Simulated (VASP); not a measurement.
Write the native input for VASP 6.6.1 that does the following.

```yaml
Task: single point
Functional: PBEsol
Potentials_or_basis: VASP PAW PBE potentials, release 64 (Pd, Si, C)
Cutoff: 520 eV
k_mesh: 3 × 3 × 3
Occupations: gaussian, width 0.05 eV
Spin: collinear spin
Starting_moments: "[4.0, 0.0, 0.0, 0.0, 0.0, 0.0, 0.0, 0.0, 0.0, 0.0, 0.0, 0.0, 0.0, 0.0, 0.0, 0.0] μB"
Hubbard_terms: Pd d U = 2.0 eV
Dipole_correction: no
Further_INCAR_settings: LREAL = Auto; ALGO = Normal; EDIFF = 1e-06; NBANDS = 53
```

The structure of Si7PdC8 lies in POSCAR:

```
Si7PdC8
1.0
    0.0000000000      4.3580000000      4.3580000000
    4.3580000000      0.0000000000      4.3580000000
    4.3580000000      4.3580000000      0.0000000000
Pd Si C
1 7 8
Direct
    0.9985120068      0.0014817106      0.0001348684
    0.9959776440      0.9993993439      0.5023713880
    0.9960239966      0.5039575895      0.9977614746
    0.9960195893      0.5039464916      0.5023744001
    0.5006153515      0.9994179348      0.9977393167
    0.5005922752      0.9994411165      0.5022896129
    0.5006409381      0.5039571230      0.9977444199
    0.4982886190      0.5017127018      0.5000509255
    0.1331292654      0.1365160330      0.1348897383
    0.1330554484      0.1364773051      0.5957024134
    0.1331867839      0.5970788001      0.1349118402
    0.1239869420      0.6264598039      0.6248269315
    0.5940531588      0.1364707605      0.1347536752
    0.6230374944      0.1274138327      0.6248083382
    0.6230746445      0.6264712122      0.1257393475
    0.6230697129      0.6264859288      0.6248020359
```

These files were run (other wordings do the same):

INCAR

```
PREC = Accurate
ENCUT = 520
EDIFF = 1E-6
ISMEAR = 0
SIGMA = 0.05
LREAL = Auto
LASPH = T
NELM = 150
ALGO = Normal
ISIF = 2
LWAVE = F
LCHARG = T
ISPIN = 2
MAGMOM = 4 0 0 0 0 0 0 0 0 0 0 0 0 0 0 0
LORBIT = 11
LMAXMIX = 4
LDAU = T
LDAUTYPE = 2
LDAUL = 2 -1 -1
LDAUU = 2 0 0
LDAUJ = 0 0 0
LDAUPRINT = 1
GGA = PS
LELF = T
LVHAR = T
NBANDS = 53
```

KPOINTS

```
regular mesh
0
Gamma
  3 3 3
```

Potentials or basis: VASP PAW PBE potentials, release 64 (Pd, Si, C).

Launch:

```sh
$ cat potpaw_PBE.64/Pd/POTCAR potpaw_PBE.64/Si/POTCAR potpaw_PBE.64/C/POTCAR > POTCAR
$ mpirun -np 1 vasp_std > vasp.out
```

It gave:

```json
{
  "Pressure": "6.9 GPa",
  "Largest force": "0.307 eV/Å",
  "Band gap on the k mesh": "zero (filled and empty bands overlap)",
  "Net moment": "0.00 μB per cell",
  "Valence electrons inside the program's atomic spheres": "Pd 10.07; Si 1.71, 1.68 (each value once); C 2.49, 2.54 (each value once)"
}
```

Caveat: the k points lie up to 0.42 Å⁻¹ apart; the PAW data sets were made with another functional, which shifts forces and pressure a little; the U is typed as a test and isn't derived for this compound.

Wall time 4.9 min on 1 thread of Intel(R) Xeon(R) 6975P-C (Granite Rapids), on a shared host, peak memory 0.48 GiB.
